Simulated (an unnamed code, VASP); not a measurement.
**Zr in VASP and in the unnamed code**

The input INCAR:

```
SYSTEM = Zr
ALGO = Normal
EDIFF = 1E-7
ENCUT = 520
GGA = PE
ISIF = 2
ISMEAR = -1
LASPH = .True.
LCHARG = .False.
LREAL = .False.
LWAVE = .False.
NBANDS = 19
NELM = 60
PREC = Accurate
SIGMA = 0.03
```

The input KPOINTS:

```
k-points
0
Gamma
  13 13 7
  0 0 0
```

File POSCAR:

```
Zr
1.0
    3.2319982225      0.0000000000      0.0000000000
   -1.6159991112      2.7989925656      0.0000000000
    0.0000000000      0.0000000000      5.1470000000
Zr
2
Direct
    0.3333333333      0.6666666667      0.2558286380
    0.6666666667      0.3333333333      0.7500000000
```

Input for the unnamed code:

```yaml
crystal:
  lattice:
    - [3.2319982225, 0.0, 0.0]
    - [-1.6159991112, 2.7989925656, 0.0]
    - [0.0, 0.0, 5.147]
  atoms:
    - { symbol: Zr, position: [0.3333333333, 0.6666666667, 0.255828638] }
    - { symbol: Zr, position: [0.6666666667, 0.3333333333, 0.75] }
kpoints:
  mp_grid: { grid: [13, 13, 7] }
scf:
  occupations: { method: fermi_dirac, width: 0.03 }
hamiltonian:
  xc: pbe
  pseudopotentials: { kind: all_electron, lapw: { basis_error: 0.00025 } }
output:
  forces: true
  stress: true
  eigenvalues: true
```

Alike in both runs: task single point; functional PBE; k mesh 13 × 13 × 7; occupations fermi-dirac, width 0.03 eV; no spin polarisation.

```csv
,VASP,unnamed code
version,VASP 6.6.1,unnamed code
potentials or method,"VASP PAW PBE potentials, release 64 (Zr_sv), cutoff 520 eV","all-electron LAPW, scalar-relativistic"
```

```tsv
	VASP	unnamed code	unnamed code less VASP
pressure (GPa)	0.5	0.5	+0.01
traceless stress, the component that is largest in VASP (GPa)	0.59	0.59	+0.001
rms of the force components (eV/Å)	0.058	0.058	+0.0001
```

Atom by atom the forces differ by 0.000 eV/Å (rms over components). The unnamed code ran all-electron here, and VASP with PAW potentials.
